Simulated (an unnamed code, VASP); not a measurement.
# H3Rh: VASP beside the unnamed code

File INCAR:

```
SYSTEM = H3Rh
ALGO = Normal
EDIFF = 1E-7
EDIFFG = -0.04
ENCUT = 500
GGA = PE
GGA_COMPAT = .FALSE.
IBRION = 2
ISIF = 3
ISMEAR = 0
LASPH = .TRUE.
LCHARG = .FALSE.
LREAL = .FALSE.
LWAVE = .FALSE.
NELM = 120
NELMIN = 4
NSW = 90
PREC = Accurate
SIGMA = 0.1
```

The input KPOINTS:

```
k-points
0
G
  4 4 6
  0 0 0
```

File POSCAR:

```
H3Rh
1.0
    3.7786835700      0.0000000000      0.0000000000
    0.0000000000      3.7786835700      0.0000000000
    0.0000000000      0.0000000000      2.6555962700
H Rh
3 1
Direct
    0.5000000000      0.5000000000      0.0000000000
    0.5000000000      0.0000000000      0.5000000000
    0.0000000000      0.5000000000      0.5000000000
    0.0000000000      0.0000000000      0.0000000000
```

Input for the unnamed code:

```yaml
crystal:
  lattice:
    - [3.77868357, 0.0, 0.0]
    - [0.0, 3.77868357, 0.0]
    - [0.0, 0.0, 2.65559627]
  atoms:
    - { symbol: H, position: [0.5, 0.5, 0.0] }
    - { symbol: H, position: [0.5, 0.0, 0.5] }
    - { symbol: H, position: [0.0, 0.5, 0.5] }
    - { symbol: Rh, position: [0.0, 0.0, 0.0] }
basis:
  ecutwfc: 420
kpoints:
  mp_grid: { grid: [4, 4, 6] }
hamiltonian:
  xc: pbe
scf:
  occupations: { method: gaussian, width: 0.1 }
  lower_state_search: "off"
output:
  forces: true
  stress: true
  eigenvalues: true
relax:
  adjacent_minimum: "off"
  f_tol: 0.04
  max_steps: 70
  cell: { stress_tol: 0.4 }
```

Change from the starting cell: species swapped into the Fe3Co type (P4/mmm, No. 123).

Alike in both runs: task relaxation of cell and atoms; functional PBE; k mesh 4 × 4 × 6; occupations gaussian, width 0.1 eV; no spin polarisation.

|  | VASP | unnamed code |
| --- | --- | --- |
| version | VASP 6.6.1 | unnamed code |
| potentials or method | VASP PAW PBE potentials, release 64 (H, Rh_pv) | scalar-relativistic, plane waves, PAW |
| plane-wave cutoff (eV) | 500 | 420 |
| valence electrons in the cell | 18 | 20 |

```tsv
	VASP	unnamed code	unnamed code less VASP
gap on the k mesh at the Fermi level, each at its own relaxed structure (eV)	none	none	-
relaxed volume (Å³/atom)	5.73	5.73	-0.003
relaxed length of the cell vector where the two differ most in proportion (Å)	2.836	2.841	+0.0050
```

A gap of «none» marks a metal or a gap that the smearing closes. VASP's potentials hold 18 valence electrons a cell and the unnamed code's 20, so a difference there can come from the potentials and not from the codes.

The k mesh is coarse, so the values compare programs but aren't converged. Noted on VASP's run: the volume moved by over 15 %.

Time and hardware:

- unnamed code: 8.3 s of wall time on 1 thread of an Arm Neoverse V1, started by `dft run input.yaml --threads 1 --pin off --max-ram 2048MiB --backend cpu --events-out ev --progress --plain --runs-dir out`.

Each run was timed once on a host shared with other jobs, which can slow it. The unnamed code's time covers its whole relaxation, of 8 steps. The unnamed code was a development build. These times show the scale of the cost.
